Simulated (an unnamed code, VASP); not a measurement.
Sr in VASP and in the unnamed code

POSCAR

```
Sr
1.0
   -2.4250000000      2.4250000000      2.4250000000
    2.4250000000     -2.4250000000      2.4250000000
    2.4250000000      2.4250000000     -2.4250000000
Sr
1
Direct
    0.0000000000      0.0000000000      0.0000000000
```

Contents of INCAR.step1:

```
  PREC = Accurate
  ENCUT = 520
  ISMEAR = -1
  SIGMA = 0.05
  LREAL = F
  LASPH = T
  NELM = 80
  NBANDS = 11
  GGA = PE
  ALGO = Normal
  EDIFF = 1E-4
  LWAVE = T
  LCHARG = F
```

File INCAR.step2:

```
  PREC = Accurate
  ENCUT = 520
  EDIFF = 1E-8
  ISMEAR = -1
  SIGMA = 0.05
  LREAL = F
  LASPH = T
  NELM = 80
  ALGO = Normal
  ISIF = 2
  LWAVE = F
  LCHARG = F
  METAGGA = R2SCAN
  LMIXTAU = T
  LEFG = T
  NBANDS = 11
  ISTART = 1
```

The input KPOINTS:

```
regular mesh
0
Gamma
  12 12 12
```

Input for the unnamed code:

```yaml
crystal:
  lattice:
    - [-2.425, 2.425, 2.425]
    - [2.425, -2.425, 2.425]
    - [2.425, 2.425, -2.425]
  atoms:
    - { symbol: Sr, position: [0.0, 0.0, 0.0] }
kpoints:
  mp_grid: { grid: [12, 12, 12] }
  band_path:
    path:
      - [0.0, 0.0, 0.0]
      - [0.5, -0.5, 0.5]
      - [0.0, 0.0, 0.5]
      - [0.0, 0.0, 0.0]
      - [0.25, 0.25, 0.25]
      - [0.5, -0.5, 0.5]
      - [0.25, 0.25, 0.25]
      - [0.0, 0.0, 0.5]
    npoints: 5
scf:
  occupations: { method: fermi_dirac, width: 0.05 }
hamiltonian:
  xc: r2scan
  pseudopotentials: { kind: paw }
output:
  forces: true
  stress: true
  eigenvalues: true
  efg: { contact_densities: true }
  write_density: true
  write_potential: true
  elf: true
  volumetric_format: npy
```

Alike in both runs: task electric field gradients; functional r2SCAN; k mesh 12 × 12 × 12; occupations fermi-dirac, width 0.05 eV; no spin polarisation.

```csv
,VASP,unnamed code
version,VASP 6.6.1,unnamed code
potentials or method,"VASP PAW PBE potentials, release 64 (Sr_sv)","PAW with the unnamed code's default frozen-core files, scalar-relativistic"
plane-wave cutoff (eV),520,500
valence electrons in the cell,10,10
```

```tsv
	VASP	unnamed code	unnamed code less VASP
pressure (GPa)	-0.2	-0.2	-0.01
```

VASP's potentials were made for PBE, not for r2SCAN.

Cost of the runs:

|  | VASP | unnamed code |
| --- | --- | --- |
| wall time | not given | 8.2 s |
| run on | 1 core | 1 thread |
| processor | Intel Xeon Platinum 8488C (Sapphire Rapids) | Arm Neoverse V2 |
| launch command | `mpirun -np 1 vasp_std > vasp.out` | `dft run input.yaml --threads 1 --pin off --max-ram 2048MiB --backend cpu --events-out ev --progress --plain --runs-dir out` |

Each time is that of a single run on a host shared with other jobs, which can slow it. A time includes anything else that the run computed. The unnamed code was a development build.
